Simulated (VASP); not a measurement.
# Sn2Ge3 (Pm-3m) in VASP: further runs, part 2 of 2

VASP 6.6.1. The steps go on from the part before.

### 3 Relaxation of cell and atoms, PBE

INCAR

```
SYSTEM = Sn2Ge3
PREC     = Accurate       ! precision mode
ENCUT    = 500            ! plane-wave cutoff, eV
EDIFF    = 1E-7           ! SCF threshold, eV
ISMEAR   = 0              ! smearing method
SIGMA    = 0.2            ! smearing width, eV
LREAL    = .FALSE.        ! projectors in reciprocal space
LASPH    = .TRUE.         ! aspherical terms in the spheres
NELM     = 120            ! most SCF steps
ALGO     = Normal         ! electronic algorithm
ISIF     = 3              ! what is computed and relaxed
LWAVE    = .FALSE.        ! write WAVECAR
LCHARG   = .FALSE.        ! write CHGCAR
GGA      = PE             ! functional
IBRION   = 2              ! ionic algorithm
NSW      = 36             ! ionic steps
EDIFFG   = -0.08          ! ionic threshold
GGA_COMPAT= .FALSE.      
NELMIN   = 4
```

KPOINTS

```
Automatic mesh
0
G
  3 3 3
  0 0 0
```

POSCAR

```
Sn2Ge3
1.0
    5.0822109100      0.0000000000      0.0000000000
    0.0000000000      5.0822109100      0.0000000000
    0.0000000000      0.0000000000      5.0822109100
Sn Ge
2 3
Direct
    0.0000000000      0.0000000000      0.0000000000
    0.5000000000      0.5000000000      0.5000000000
    0.0000000000      0.5000000000      0.5000000000
    0.5000000000      0.0000000000      0.5000000000
    0.5000000000      0.5000000000      0.0000000000
```

Potentials or basis: VASP PAW PBE potentials, release 64 (Sn_d, Ge_d).

Run with:

```console
$ cat potpaw_PBE.64/Sn_d/POTCAR potpaw_PBE.64/Ge_d/POTCAR > POTCAR
$ mpirun -np 1 vasp_std > vasp.out
```

OUTCAR:

```text
SYSTEM = Sn2Ge3
   PREC = Accurate
   ENCUT = 500
   EDIFF = 1E-7
   ISMEAR = 0
   LREAL = .FALSE.
   LASPH = .TRUE.
   NELM = 120
   ISIF = 3
   GGA = PE
   IBRION = 2
   NSW = 36
   EDIFFG = -0.08
   NELMIN = 4

 ion  position               nearest neighbor table
   1  0.000  0.000  0.000-
   2  0.500  0.500  0.500-   3 2.54   4 2.54   5 2.54   5 2.54   4 2.54   3 2.54
   3  0.000  0.500  0.500-   2 2.54   2 2.54
   4  0.500  0.000  0.500-   2 2.54   2 2.54
   5  0.500  0.500  0.000-   2 2.54   2 2.54

  LATTYP: Found a simple cubic cell.
 ALAT       =     5.0822109100

  Lattice vectors:

 A1 = (   5.0822109100,   0.0000000000,   0.0000000000)
 A2 = (   0.0000000000,   5.0822109100,   0.0000000000)
 A3 = (   0.0000000000,   0.0000000000,   5.0822109100)

Analysis of symmetry for initial positions (statically):
=====================================================================
 Subroutine PRICEL returns:
 Original cell was already a primitive cell.

 Routine SETGRP: Setting up the symmetry group for a
 simple cubic supercell.

 Subroutine GETGRP returns: Found 48 space group operations
 (whereof 48 operations were pure point group operations)
 out of a pool of 48 trial point group operations.

The static configuration has the point symmetry O_h .

Analysis of symmetry for dynamics (positions and initial velocities):
=====================================================================
 Subroutine PRICEL returns:
 Original cell was already a primitive cell.

 Routine SETGRP: Setting up the symmetry group for a
 simple cubic supercell.

 Subroutine GETGRP returns: Found 48 space group operations
 (whereof 48 operations were pure point group operations)
 out of a pool of 48 trial point group operations.

The dynamic configuration has the point symmetry O_h .

 Subroutine INISYM returns: Found 48 space group operations
 (whereof 48 operations are pure point group operations),
 and found     1 'primitive' translations

----------------------------------------------------------------------------------------

                                     Primitive cell

  volume of cell :     131.2678

  direct lattice vectors                    reciprocal lattice vectors
     5.082210910  0.000000000  0.000000000     0.196764758  0.000000000  0.000000000
     0.000000000  5.082210910  0.000000000     0.000000000  0.196764758  0.000000000
     0.000000000  0.000000000  5.082210910     0.000000000  0.000000000  0.196764758

  length of vectors
     5.082210910  5.082210910  5.082210910     0.196764758  0.196764758  0.196764758

  position of ions in fractional coordinates (direct lattice)
     0.000000000  0.000000000  0.000000000
     0.500000000  0.500000000  0.500000000
     0.000000000  0.500000000  0.500000000
     0.500000000  0.000000000  0.500000000
     0.500000000  0.500000000  0.000000000

  ion indices of the primitive-cell ions
   primitive index   ion index
                 1           1
                 2           2
                 3           3
                 4           4
                 5           5

----------------------------------------------------------------------------------------

 KPOINTS: Automatic mesh

Automatic generation of k-mesh.
 Grid dimensions read from file:
 generate k-points for:    3    3    3

 Generating k-lattice:

  Cartesian coordinates                     Fractional coordinates (reciprocal lattice)
     0.065588253  0.000000000  0.000000000     0.333333333  0.000000000  0.000000000
     0.000000000  0.065588253  0.000000000     0.000000000  0.333333333  0.000000000
     0.000000000  0.000000000  0.065588253     0.000000000  0.000000000  0.333333333

  Length of vectors
     0.065588253  0.065588253  0.065588253

  Shift w.r.t. Gamma in fractional coordinates (k-lattice)
     0.000000000  0.000000000  0.000000000

 Subroutine IBZKPT returns following result:
 ===========================================

 Found      4 irreducible k-points:

 Following reciprocal coordinates:
            Coordinates               Weight
  0.000000  0.000000  0.000000      1.000000
  0.333333  0.000000  0.000000      6.000000
  0.333333  0.333333  0.000000     12.000000
  0.333333  0.333333  0.333333      8.000000
   k-points           NKPTS =      4   k-points in BZ     NKDIM =      4   number of bands    NBANDS=     42
   number of dos      NEDOS =    301   number of ions     NIONS =      5
   total plane-waves  NPLWV =  64000
   dimension x,y,z NGX =    40 NGY =   40 NGZ =   40
   dimension x,y,z NGXF=    80 NGYF=   80 NGZF=   80
   ions per type =               2   3
   NGX,Y,Z   is equivalent  to a cutoff of  13.08, 13.08, 13.08 a.u.
   NGXF,Y,Z  is equivalent  to a cutoff of  26.17, 26.17, 26.17 a.u.
 SYSTEM =  Sn2Ge3
   PREC   = accura    normal or accurate (medium, high low for compatibility)
   ISTART =      0    job   : 0-new  1-cont  2-samecut
   ICHARG =      2    charge: 1-file 2-atom 10-const
   ISPIN  =      1    spin polarized calculation?
   LNONCOLLINEAR =      F non collinear calculations
   LSORBIT =      F    spin-orbit coupling
   LASPH  =      T    aspherical Exc in radial PAW
   ENCUT  =  500.0 eV  36.75 Ry    6.06 a.u.   9.27  9.27  9.27*2*pi/ulx,y,z
   NELM   =    120;   NELMIN=  4; NELMDL= -5     # of ELM steps
   EDIFF  = 0.1E-06   stopping-criterion for ELM
   LREAL  =      F    real-space projection
   EDIFFG = -.8E-01   stopping-criterion for IOM
   NSW    =     36    number of steps for IOM
   IBRION =      2    ionic relax: 0-MD 1-quasi-New 2-CG
   NFREE  =      1    steps in history (QN), initial steepest desc. (CG)
   ISIF   =      3    stress and relaxation
   ISYM   =      2    0-nonsym 1-usesym 2-fastsym
   POTIM  = 0.5000    time-step for ionic-motion
   TEBEG  =    0.0;   TEEND  =   0.0 temperature during run
   PSTRESS=    0.0 pullay stress
   NELECT =      70.0000    total number of electrons
   NUPDOWN=      -1.0000    fix difference up-down
   EMIN   =  10.00;   EMAX   =-10.00  energy-range for DOS
   EFERMI =   0.00;   METHOD = LEGACY
   ISMEAR =     0;   SIGMA  =   0.20  broadening in eV -4-tet -1-fermi 0-gaus
   EFERMI_NEDOS =   21; number of points for ismear=-14 and -15
   IALGO  =     38    algorithm
   IMIX   =      4    mixing-type and parameters
     AMIX     =   0.40;   BMIX     =  1.00
     AMIX_MAG =   1.60;   BMIX_MAG =  1.00
  volume/ion in A,a.u.               =      26.25       177.17
  Fermi-wavevector in a.u.,A,eV,Ry     =   1.327562  2.508728 23.979193  1.762421
  Thomas-Fermi vector in A             =   2.456865
   LORBIT       =      0    0 simple, 1 ext, 2 COOP (PROOUT), +10 PAW based schemes
   GGA     = PE    functional components
   LHFCALC =     F    Hartree Fock is set to
   AEXX    =    0.0000 exact exchange contribution
   IVDW    =     0    specifies the selected vdW correction
   LEPSILON=     F    determine dielectric tensor
   LRPA    =     F    only Hartree local field effects (RPA)
 conjugate gradient relaxation of ions
 non-spin polarized calculation
 Gauss-broadening in eV      SIGMA  =   0.20
  energy-cutoff  :      500.00
  volume of cell :      131.27
 maximum number of plane-waves:      3354
 NGX is ok and might be reduce to    40

--------------------------------------- Ionic step        1  -------------------------------------------

 number of electron      70.0000003 magnetization

 Free energy of the ion-electron system (eV)
  ---------------------------------------------------
  ext. energy  EPLUGINS =         0.00000000
  ---------------------------------------------------
  free energy    TOTEN  =       -16.18858170 eV

  energy without entropy =      -16.01229849  energy(sigma->0) =      -16.10044009

 E-fermi :   5.4395     XC(G=0):  -9.8862

 val. band max:        5.1949531024   @ k =   0.3333   0.3333   0.3333
 cond. band min:       5.4600787866   @ k =   0.0000   0.0000   0.0000
 fundamental gap:      0.2651256841
 Fermi energy:         5.4395013079

 k-point     1 :       0.0000    0.0000    0.0000
  band No.  band energies     occupation
      1     -19.2275      2.00000
      2     -19.2275      2.00000
      3     -19.2042      2.00000
      4     -19.1876      2.00000
      5     -19.1876      2.00000
      6     -19.1855      2.00000
[... 244 lines left out ...]
  energy  without entropy=      -16.5046336244  energy(sigma->0) =      -16.56279775

--------------------------------------- Ionic step        3  -------------------------------------------

 number of electron      69.9999955 magnetization

 Free energy of the ion-electron system (eV)
  ---------------------------------------------------
  ext. energy  EPLUGINS =         0.00000000
  ---------------------------------------------------
  free energy    TOTEN  =       -16.62364305 eV

  energy without entropy =      -16.50311618  energy(sigma->0) =      -16.56337962

 E-fermi :   4.0529     XC(G=0):  -9.2011

 val. band max:        3.9657325379   @ k =   0.3333   0.3333   0.0000
 cond. band min:       4.1101713519   @ k =   0.3333   0.3333   0.0000
 fundamental gap:      0.1444388140
 Fermi energy:         4.0528999875

 k-point     1 :       0.0000    0.0000    0.0000
  band No.  band energies     occupation
      1     -20.5434      2.00000
      2     -20.5434      2.00000
      3     -20.5407      2.00000
      4     -20.5407      2.00000
      5     -20.5407      2.00000
      6     -20.5360      2.00000
[... 201 lines left out ...]
  FREE ENERGIE OF THE ION-ELECTRON SYSTEM (eV)
  ---------------------------------------------------
  free  energy   TOTEN  =       -16.6236430506 eV

  energy  without entropy=      -16.5031161801  energy(sigma->0) =      -16.56337962

 reached required accuracy - stopping structural energy minimisation
```

Wall time 1.7 min (1 thread of Intel Xeon 8481C, shared host); peak memory 0.24 GiB.

Results:

```yaml
Free_energy: -16.6236 eV
Relaxed_volume: 30.60 Å³/atom
Relaxed_cell: a = 5.349 Å, b = 5.349 Å, c = 5.349 Å, α = 90.00°, β = 90.00°, γ = 90.00°
Space_group_after_relaxing_to_0.1_Å: Pm-3m (No. 221)
Energy_gained_by_relaxing: 87.0 meV/atom
Ionic_steps: 3
Pressure_after_relaxing: 0.0 GPa
Band_gap_on_the_k_mesh: zero (bands 35 and 36 overlap by 0.03 eV)
```

Step by step:
| step | energy change (eV) | largest force (eV/Å) | pressure (GPa) | volume (Å³) |
| --- | --- | --- | --- | --- |
| 1 | 0.0000 | 0.0000 | 7.21 | 131.27 |
| 2 | -0.4324 | 0.0000 | -0.42 | 155.03 |
| 3 | -0.4351 | 0.0000 | 0.01 | 153.02 |

Final structure:
```
Sn Ge
1.0
     5.34872    0.00000    0.00000
     0.00000    5.34872    0.00000
     0.00000    0.00000    5.34872
Sn Ge
2 3
Direct
  0.00000 0.00000 0.00000
  0.50000 0.50000 0.50000
  0.00000 0.50000 0.50000
  0.50000 0.00000 0.50000
  0.50000 0.50000 0.00000
```

Levels at points of the mesh, in eV from the Fermi level:
| k point | band 33 | band 34 | band 35 | band 36 | band 37 | band 38 |
| --- | --- | --- | --- | --- | --- | --- |
| (0.00, 0.00, 0.00) | -2.06 | 0.08 | 0.08 | 0.08 | 1.13 | 1.13 |

Caveat: the k points lie up to 0.39 Å⁻¹ apart in the final cell; the volume moved by over 15 % at a fixed basis, so the end points are rough; semilocal functionals underestimate gaps, and a narrow one can read as zero; spin-orbit coupling is left out, which moves the levels of the heavy elements.

The gap in the log of VASP goes by the Fermi energy; the results here count the filled bands.